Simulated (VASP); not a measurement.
# CoW3 (P4/mmm) in VASP: notebook

The runs below take CoW3 through single point, with PBEsol.

Program: VASP 6.6.1. These are calculated values, not measurements. Logs are shortened: lines on timing, memory, paths and dates and some standing lists are left out, and cuts for length are marked.

**1. The cell of the first run**

Symmetry: P4/mmm, No. 123, tetragonal system. Conventional cell: a = 3.858 Å, b = 3.858 Å, c = 3.627 Å, α = 90.00°, β = 90.00°, γ = 90.00°. Within 3.7 Å of Co (site symmetry 4/mmm) lie 12 W at 2.65 to 2.73 Å and 2 Co at 3.63 Å. Within 3.7 Å of W (site symmetry mmm) lie 4 Co at 2.65 Å and 10 W at 2.65 to 3.63 Å. W (site symmetry 4/mmm) has 10 W at 2.65 to 3.63 Å and 4 Co at 2.73 Å within 3.7 Å.

**2. Single point, PBEsol (strain -0.0600 x Voigt [0, 1, 0, 0, 0, 0])**

File INCAR:

```
SYSTEM = CoW3
ALGO     = Fast           ! electronic algorithm
EDIFF    = 1E-6           ! SCF threshold, eV
ENCUT    = 520            ! plane-wave cutoff, eV
GGA      = PS             ! functional
ISIF     = 2              ! what is computed and relaxed
ISMEAR   = 0              ! smearing method
LASPH    = .True.         ! aspherical terms in the spheres
LCHARG   = .True.         ! write CHGCAR
LELF     = .True.         ! ELF
LREAL    = .False.        ! projectors in reciprocal space
LVHAR    = .True.       
LWAVE    = .False.        ! write WAVECAR
NBANDS   = 34             ! bands
NELM     = 60             ! most SCF steps
PREC     = Accurate       ! precision mode
SIGMA    = 0.15           ! smearing width, eV
```

File KPOINTS:

```
k-points
0
Gamma
  12 12 12
  0 0 0
```

File POSCAR:

```
CoW3
1.0
    3.8582449849      0.0000000000      0.0000000000
    0.0000000000      3.6267502858      0.0000000000
    0.0000000000      0.0000000000      3.8582449849
Co W
1 3
Direct
    0.0000000000      0.0000000000      0.0000000000
    0.0000000000      0.5000000000      0.5000000000
    0.5000000000      0.0000000000      0.5000000000
    0.5000000000      0.5000000000      0.0000000000
```

Potentials or basis: VASP PAW PBE potentials, release 64 (Co, W_sv).

The run is started by

```sh
> cat potpaw_PBE.64/Co/POTCAR potpaw_PBE.64/W_sv/POTCAR > POTCAR
> mpirun -np 1 vasp_std > vasp.out
```

OUTCAR:

```text
SYSTEM = CoW3
   EDIFF = 1E-6
   ENCUT = 520
   GGA = PS
   ISIF = 2
   ISMEAR = 0
   LASPH = .True.
   LREAL = .False.
   NELM = 60
   PREC = Accurate

 ion  position               nearest neighbor table
   1  0.000  0.000  0.000-   2 2.65   4 2.65   2 2.65   2 2.65   4 2.65   2 2.65   4 2.65   4 2.65
                             3 2.73   3 2.73   3 2.73   3 2.73
   2  0.000  0.500  0.500-   1 2.65   3 2.65   1 2.65   1 2.65   3 2.65   1 2.65   3 2.65   3 2.65
                             4 2.73   4 2.73   4 2.73   4 2.73
   3  0.500  0.000  0.500-   2 2.65   4 2.65   4 2.65   2 2.65   4 2.65   4 2.65   2 2.65   2 2.65
                             1 2.73   1 2.73   1 2.73   1 2.73
   4  0.500  0.500  0.000-   1 2.65   3 2.65   3 2.65   1 2.65   3 2.65   3 2.65   1 2.65   1 2.65
                             2 2.73   2 2.73   2 2.73   2 2.73

  LATTYP: Found a simple tetragonal cell.
 ALAT       =     3.8582449849
 C/A-ratio  =     0.9400000000

  Lattice vectors:

 A1 = (  -3.8582449849,   0.0000000000,   0.0000000000)
 A2 = (   0.0000000000,   0.0000000000,   3.8582449849)
 A3 = (   0.0000000000,   3.6267502858,   0.0000000000)

Analysis of symmetry for initial positions (statically):
=====================================================================
 Subroutine PRICEL returns:
 Original cell was already a primitive cell.

 Routine SETGRP: Setting up the symmetry group for a
 simple tetragonal supercell.

 Subroutine GETGRP returns: Found 16 space group operations
 (whereof 16 operations were pure point group operations)
 out of a pool of 16 trial point group operations.

The static configuration has the point symmetry D_4h.

Analysis of symmetry for dynamics (positions and initial velocities):
=====================================================================
 Subroutine PRICEL returns:
 Original cell was already a primitive cell.

 Routine SETGRP: Setting up the symmetry group for a
 simple tetragonal supercell.

 Subroutine GETGRP returns: Found 16 space group operations
 (whereof 16 operations were pure point group operations)
 out of a pool of 16 trial point group operations.

The dynamic configuration has the point symmetry D_4h.

 Subroutine INISYM returns: Found 16 space group operations
 (whereof 16 operations are pure point group operations),
 and found     1 'primitive' translations

----------------------------------------------------------------------------------------

                                     Primitive cell

  volume of cell :      53.9880

  direct lattice vectors                    reciprocal lattice vectors
     3.858244985  0.000000000  0.000000000     0.259185201  0.000000000  0.000000000
     0.000000000  3.626750286  0.000000000     0.000000000  0.275728937  0.000000000
     0.000000000  0.000000000  3.858244985     0.000000000  0.000000000  0.259185201

  length of vectors
     3.858244985  3.626750286  3.858244985     0.259185201  0.275728937  0.259185201

  position of ions in fractional coordinates (direct lattice)
     0.000000000  0.000000000  0.000000000
     0.000000000  0.500000000  0.500000000
     0.500000000  0.000000000  0.500000000
     0.500000000  0.500000000  0.000000000

  ion indices of the primitive-cell ions
   primitive index   ion index
                 1           1
                 2           2
                 3           3
                 4           4

----------------------------------------------------------------------------------------

 KPOINTS: k-points

Automatic generation of k-mesh.
 Grid dimensions read from file:
 generate k-points for:   12   12   12

 Generating k-lattice:

  Cartesian coordinates                     Fractional coordinates (reciprocal lattice)
     0.021598767  0.000000000  0.000000000     0.083333333  0.000000000  0.000000000
     0.000000000  0.022977411  0.000000000     0.000000000  0.083333333  0.000000000
     0.000000000  0.000000000  0.021598767     0.000000000  0.000000000  0.083333333

  Length of vectors
     0.021598767  0.022977411  0.021598767

  Shift w.r.t. Gamma in fractional coordinates (k-lattice)
     0.000000000  0.000000000  0.000000000

 Subroutine IBZKPT returns following result:
 ===========================================

 Found    196 irreducible k-points:

 Following reciprocal coordinates:
            Coordinates               Weight
  0.000000  0.000000  0.000000      1.000000
  0.083333  0.000000  0.000000      4.000000
  0.166667  0.000000  0.000000      4.000000
  0.250000  0.000000  0.000000      4.000000
  0.333333  0.000000  0.000000      4.000000
  0.416667  0.000000  0.000000      4.000000
[... 16 lines left out ...]
  0.083333  0.250000  0.000000      8.000000
  0.166667  0.250000  0.000000      8.000000
 [... further k-points ...]
   k-points           NKPTS =    196   k-points in BZ     NKDIM =    196   number of bands    NBANDS=     34
   number of dos      NEDOS =    301   number of ions     NIONS =      4
   total plane-waves  NPLWV =  25200
   dimension x,y,z NGX =    30 NGY =   28 NGZ =   30
   dimension x,y,z NGXF=    60 NGYF=   56 NGZF=   60
   ions per type =               1   3
   NGX,Y,Z   is equivalent  to a cutoff of  12.93, 12.83, 12.93 a.u.
   NGXF,Y,Z  is equivalent  to a cutoff of  25.85, 25.67, 25.85 a.u.
 SYSTEM =  CoW3
   PREC   = accura    normal or accurate (medium, high low for compatibility)
   ISTART =      0    job   : 0-new  1-cont  2-samecut
   ICHARG =      2    charge: 1-file 2-atom 10-const
   ISPIN  =      1    spin polarized calculation?
   LNONCOLLINEAR =      F non collinear calculations
   LSORBIT =      F    spin-orbit coupling
   LASPH  =      T    aspherical Exc in radial PAW
   ENCUT  =  520.0 eV  38.22 Ry    6.18 a.u.   7.17  6.74  7.17*2*pi/ulx,y,z
   NELM   =     60;   NELMIN=  2; NELMDL= -5     # of ELM steps
   EDIFF  = 0.1E-05   stopping-criterion for ELM
   LREAL  =      F    real-space projection
   EDIFFG = 0.1E-04   stopping-criterion for IOM
   NSW    =      0    number of steps for IOM
   IBRION =     -1    ionic relax: 0-MD 1-quasi-New 2-CG
   NFREE  =      0    steps in history (QN), initial steepest desc. (CG)
   ISIF   =      2    stress and relaxation
   ISYM   =      2    0-nonsym 1-usesym 2-fastsym
   POTIM  = 0.5000    time-step for ionic-motion
   TEBEG  =    0.0;   TEEND  =   0.0 temperature during run
   PSTRESS=    0.0 pullay stress
   NELECT =      51.0000    total number of electrons
   NUPDOWN=      -1.0000    fix difference up-down
   EMIN   =  10.00;   EMAX   =-10.00  energy-range for DOS
   EFERMI =   0.00;   METHOD = LEGACY
   ISMEAR =     0;   SIGMA  =   0.15  broadening in eV -4-tet -1-fermi 0-gaus
   EFERMI_NEDOS =   21; number of points for ismear=-14 and -15
   IALGO  =     68    algorithm
   IMIX   =      4    mixing-type and parameters
     AMIX     =   0.40;   BMIX     =  1.00
     AMIX_MAG =   1.60;   BMIX_MAG =  1.00
  volume/ion in A,a.u.               =      13.50        91.08
  Fermi-wavevector in a.u.,A,eV,Ry     =   1.606321  3.035507 35.106688  2.580269
  Thomas-Fermi vector in A             =   2.702528
   LORBIT       =      0    0 simple, 1 ext, 2 COOP (PROOUT), +10 PAW based schemes
   GGA     = PS    functional components
   LHFCALC =     F    Hartree Fock is set to
   AEXX    =    0.0000 exact exchange contribution
   IVDW    =     0    specifies the selected vdW correction
   LEPSILON=     F    determine dielectric tensor
   LRPA    =     F    only Hartree local field effects (RPA)
 non-spin polarized calculation
 RMM-DIIS sequential band-by-band and
 Gauss-broadening in eV      SIGMA  =   0.15
  energy-cutoff  :      520.00
  volume of cell :       53.99
 maximum number of plane-waves:      1468
 NGX is ok and might be reduce to    30
   NGX = 15   NGY = 13   NGZ = 15

 number of electron      51.0000016 magnetization

 Free energy of the ion-electron system (eV)
  ---------------------------------------------------
  ext. energy  EPLUGINS =         0.00000000
  ---------------------------------------------------
  free energy    TOTEN  =       -47.90967760 eV

  energy without entropy =      -47.86157705  energy(sigma->0) =      -47.88562732

 E-fermi :  11.7532     XC(G=0): -14.1698

 val. band max:       11.7523933829   @ k =   0.5000   0.3333   0.5000
 cond. band min:      11.7546560598   @ k =   0.2500   0.2500   0.0833
 fundamental gap:      0.0022626770
 Fermi energy:        11.7531563836

 k-point     1 :       0.0000    0.0000    0.0000
  band No.  band energies     occupation
      1     -61.7927      2.00000
      2     -61.5934      2.00000
      3     -61.4853      2.00000
      4     -26.7132      2.00000
      5     -26.7132      2.00000
      6     -26.6740      2.00000
[... 26 lines left out ...]
     33      18.1925      0.00000
     34      19.4599      0.00000

 k-point     2 :       0.0833    0.0000    0.0000
  band No.  band energies     occupation
      1     -61.7891      2.00000
      2     -61.5956      2.00000
      3     -61.4866      2.00000
      4     -26.7027      2.00000
      5     -26.6925      2.00000
      6     -26.6615      2.00000
[... 26 lines left out ...]
     33      17.9478      0.00000
     34      18.7220      0.00000

 k-point     3 :       0.1667    0.0000    0.0000
  band No.  band energies     occupation
      1     -61.7789      2.00000
      2     -61.6024      2.00000
      3     -61.4900      2.00000
      4     -26.6724      2.00000
      5     -26.6313      2.00000
      6     -26.6255      2.00000
[... 26 lines left out ...]
     33      17.3423      0.00000
     34      18.8733      0.00000
[... 704 lines left out ...]
 k-point    23 :       0.0833    0.2500    0.0000
  band No.  band energies     occupation
      1     -61.7590      2.00000
      2     -61.5949      2.00000
      3     -61.5163      2.00000
      4     -26.6258      2.00000
      5     -26.5695      2.00000
      6     -26.4458      2.00000
[... 26 lines left out ...]
     33      16.7026      0.00000
     34      18.2586      0.00000

 k-point    24 :       0.1667    0.2500    0.0000
  band No.  band energies     occupation
      1     -61.7503      2.00000
      2     -61.6017      2.00000
      3     -61.5182      2.00000
      4     -26.6680      2.00000
      5     -26.5369      2.00000
      6     -26.3456      2.00000
[... 26 lines left out ...]
     33      16.7497      0.00000
     34      17.6331      0.00000

 [... further k-points ...]

------------------------ aborting loop because EDIFF is reached ----------------------------------------

  FORCE on cell =-STRESS in cart. coord.  units (eV):
  Direction    XX          YY          ZZ          XY          YZ          ZX
  --------------------------------------------------------------------------------------
  -------------------------------------------------------------------------------------
  Total        7.2540367      7.6981417      7.2540367      0.0000000      0.0000000      0.0000000
  in kB      215.2747417    228.4542421    215.2747417      0.0000000      0.0000000      0.0000000
  external PRESSURE =     219.6679085 kB  Pullay stress =       0.0000000 kB

 VOLUME and BASIS-vectors are now :
 -----------------------------------------------------------------------------
  energy-cutoff  :      520.00
  volume of cell :       53.99
      direct lattice vectors                 reciprocal lattice vectors
     3.858244985  0.000000000  0.000000000     0.259185201  0.000000000  0.000000000
     0.000000000  3.626750286  0.000000000     0.000000000  0.275728937  0.000000000
     0.000000000  0.000000000  3.858244985     0.000000000  0.000000000  0.259185201

 POSITION                                       TOTAL-FORCE (eV/Angst)
 -----------------------------------------------------------------------------------
      0.00000      0.00000      0.00000         0.000000      0.000000      0.000000
      0.00000      1.81338      1.92912         0.000000      0.000000      0.000000
      1.92912      0.00000      1.92912         0.000000      0.000000      0.000000
      1.92912      1.81338      0.00000         0.000000      0.000000      0.000000
 -----------------------------------------------------------------------------------
    total drift:                                0.000000      0.000000     -0.000000

  FREE ENERGIE OF THE ION-ELECTRON SYSTEM (eV)
  ---------------------------------------------------
  free  energy   TOTEN  =       -47.9096776016 eV

  energy  without entropy=      -47.8615770473  energy(sigma->0) =      -47.88562732
```

It took 11 min on 1 thread of Intel Xeon 8259CL, shared host; peak memory 0.39 GiB.

Results:

```yaml
Free_energy: -47.9097 eV
Pressure: 22.0 GPa
Band_gap_on_the_k_mesh: zero (an odd number of electrons rules out a gap without spin polarisation)
```

Stress tensor (GPa, compression positive):
```
21.53  0.00  0.00
 0.00 22.85  0.00
 0.00  0.00 21.53
```

Caveat: the cell differs from its parent crystal (strain -0.0600 x Voigt [0, 1, 0, 0, 0, 0]); the cell stands under pressure; the PAW data sets were made with another functional, which shifts forces and pressure a little; spin-orbit coupling is left out, which moves the levels of the heavy elements; the run has no spin polarisation. Spin polarisation is off, so any magnetic state and its effect on volume and gap are missing.

**3. Single point, PBEsol (strain -0.0450 x Voigt [0, 1, 0, 0, 0, 0])**

File INCAR:

```
PREC     = Accurate       # precision mode
ENCUT    = 520            # plane-wave cutoff, eV
EDIFF    = 1E-6           # SCF threshold, eV
ISMEAR   = 0              # smearing method
SIGMA    = 0.15           # smearing width, eV
LREAL    = F              # projectors in reciprocal space
LASPH    = T              # aspherical terms in the spheres
NELM     = 100            # most SCF steps
ALGO     = Fast           # electronic algorithm
ISIF     = 2              # what is computed and relaxed
LWAVE    = F              # write WAVECAR
LCHARG   = T              # write CHGCAR
GGA      = PS             # functional
LELF     = T              # ELF
LVHAR    = T            
NBANDS   = 34             # bands
```

File KPOINTS:

```
regular mesh
0
Gamma
  12 12 12
```

POSCAR, as its differences from that of step 2:

```diff
@@ -3,3 +3,3 @@
     3.8582449849      0.0000000000      0.0000000000
-    0.0000000000      3.6267502858      0.0000000000
+    0.0000000000      3.6846239606      0.0000000000
     0.0000000000      0.0000000000      3.8582449849
```

Potentials or basis: VASP PAW PBE potentials, release 64 (Co, W_sv).

The run is started by

```sh
> cat potpaw_PBE.64/Co/POTCAR potpaw_PBE.64/W_sv/POTCAR > POTCAR
> mpirun -np 1 vasp_std > vasp.out
```

Wall time 12 min (1 thread of Intel Xeon 8259CL, shared host); peak memory 0.4 GiB.

It converged, with:

```yaml
Free_energy: -48.0173 eV
Pressure: 16.2 GPa
Band_gap_on_the_k_mesh: zero (an odd number of electrons rules out a gap without spin polarisation)
```

Stress tensor (GPa, compression positive):
```
15.76  0.00  0.00
 0.00 16.97  0.00
 0.00  0.00 15.76
```

Levels at points of the mesh, in eV from the Fermi level:
```csv
k point,band 21,band 22,band 23,band 24,band 25,band 26,band 27,band 28,band 29,band 30
"(0.00, 0.00, 0.00)",-1.34,-0.92,0.26,0.58,3.07,3.07,3.11,3.22,3.22,4.04
"(0.50, 0.00, 0.00)",-2.21,-1.98,-1.21,-0.20,0.32,0.34,0.50,1.10,1.89,2.01
"(0.00, 0.50, 0.00)",-2.09,-2.09,-0.99,0.14,0.14,0.53,0.94,1.02,1.71,1.71
"(0.50, 0.50, 0.00)",-2.25,-2.24,-2.22,-1.97,-1.02,0.63,0.63,1.12,1.17,1.26
"(0.50, 0.00, 0.50)",-2.02,-2.02,-2.02,-2.00,-1.09,0.56,0.56,0.87,0.87,0.99
"(0.50, 0.50, 0.50)",-1.38,-1.16,-0.64,-0.64,0.58,0.64,0.64,1.49,2.48,2.83
```

Caveat: the cell differs from its parent crystal (strain -0.0450 x Voigt [0, 1, 0, 0, 0, 0]); the cell stands under pressure; the PAW data sets were made with another functional, which shifts forces and pressure a little; spin-orbit coupling is left out, which moves the levels of the heavy elements; the run has no spin polarisation. Spin polarisation is off, so any magnetic state and its effect on volume and gap are missing.
